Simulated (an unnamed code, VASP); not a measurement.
BN in VASP and in the unnamed code

```
B N
1.0
     2.30596    0.00000    0.00000
    -1.15298    2.15498    0.00000
     0.00000    0.00000    6.49527
B N
2 2
Direct
  0.32421 0.64842 0.25000
  0.67579 0.35158 0.75000
  0.34931 0.69861 0.75000
  0.65069 0.30139 0.25000
```

Change from the starting cell: normal strain along x -0.0733, normal strain along z +0.0000.

Alike in both runs: functional LDA; k mesh 12 × 12 × 4; occupations gaussian, width 0.05 eV; no spin polarisation.

The unnamed code relaxed the structure, and its values are those at the end. VASP's run is a single point on that final structure, the one shown.

|  | VASP | unnamed code |
| --- | --- | --- |
| version | VASP 6.6.1 | unnamed code |
| potentials or method | VASP PAW LDA potentials, release 64 (B, N), cutoff 520 eV | scalar-relativistic, plane waves, PAW |
| valence electrons in the cell | 16 | 16 |

|  | VASP | unnamed code | unnamed code less VASP |
| --- | --- | --- | --- |
| gap on the k mesh at the Fermi level (eV) | 3.75 | 3.77 | +0.015 |
| least direct gap on the mesh (eV) | 4.69 | 4.71 | +0.015 |
| pressure (GPa) | 34.7 | 34.1 | -0.66 |
| rms of the force components (eV/Å) | 0.004 | 0.000 | -0.0039 |

LDA's correlation is that of Perdew and Zunger in VASP and of Perdew and Wang (1992) in the unnamed code. Both programs put the cell under a high pressure, so it lies far from rest at this level. The unnamed code's warnings: stress scf threshold loose.

How long it took:

- unnamed code: 11 s of wall time on 1 thread of an Intel Xeon 6975P-C (Granite Rapids), started by `dft run input.yaml --threads 1 --pin off --max-ram 2048MiB --backend cpu --events-out ev --progress --plain --runs-dir out`.

Each run was timed once on a shared host, so it is rough. The unnamed code's time covers its whole relaxation, of 6 steps. The unnamed code was a development build. These times show the scale of the cost.
